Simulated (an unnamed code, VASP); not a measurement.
Zr4ZnPd: VASP beside the unnamed code

```
Zr Zn Pd
1.0
     0.00000    3.97658    3.97658
     3.97658    0.00000    3.97658
     3.97658    3.97658    0.00000
Zr Zn Pd
4 1 1
Direct
  0.12548 0.62484 0.62484
  0.62484 0.62484 0.62484
  0.62484 0.12548 0.62484
  0.62484 0.62484 0.12548
  0.25000 0.25000 0.25000
  0.00000 0.00000 0.00000
```

Alike in both runs: functional PBE; k mesh 8 × 8 × 8; occupations gaussian, width 0.1 eV; no spin polarisation.

The unnamed code relaxed the structure, and its values are those at the end. VASP's run is a single point on that final structure, the one shown.

|  | VASP | unnamed code |
| --- | --- | --- |
| version | VASP 6.6.1 | unnamed code |
| potentials or method | VASP PAW PBE potentials, release 64 (Zr_sv, Zn, Pd) | scalar-relativistic, plane waves, PAW |
| plane-wave cutoff (eV) | 520 | 420 |
| valence electrons in the cell | 70 | 78 |

VASP gave:

```
gap on the k mesh at the Fermi level (eV) : none
pressure (GPa)                            : 0.1
```

Problem. What did the unnamed code give for the same quantities?

Solution. gap on the k mesh at the Fermi level (eV): none; pressure (GPa): 0.0.

A gap of «none» marks a metal or a gap that the smearing closes. VASP's potentials hold 70 valence electrons a cell and the unnamed code's 78, so a difference there can come from the potentials and not from the codes.

Cost of the runs:

- unnamed code: 72 s of wall time on 1 thread of an Arm Neoverse V1, started by `dft run input.yaml --threads 1 --pin off --max-ram 2560MiB --backend cpu --events-out ev --progress --plain --runs-dir out`.

Each time is that of a single run on a host shared with other jobs, which can slow it. The unnamed code's time covers its whole relaxation, of 4 steps. The unnamed code was a development build. These times show the scale of the cost.
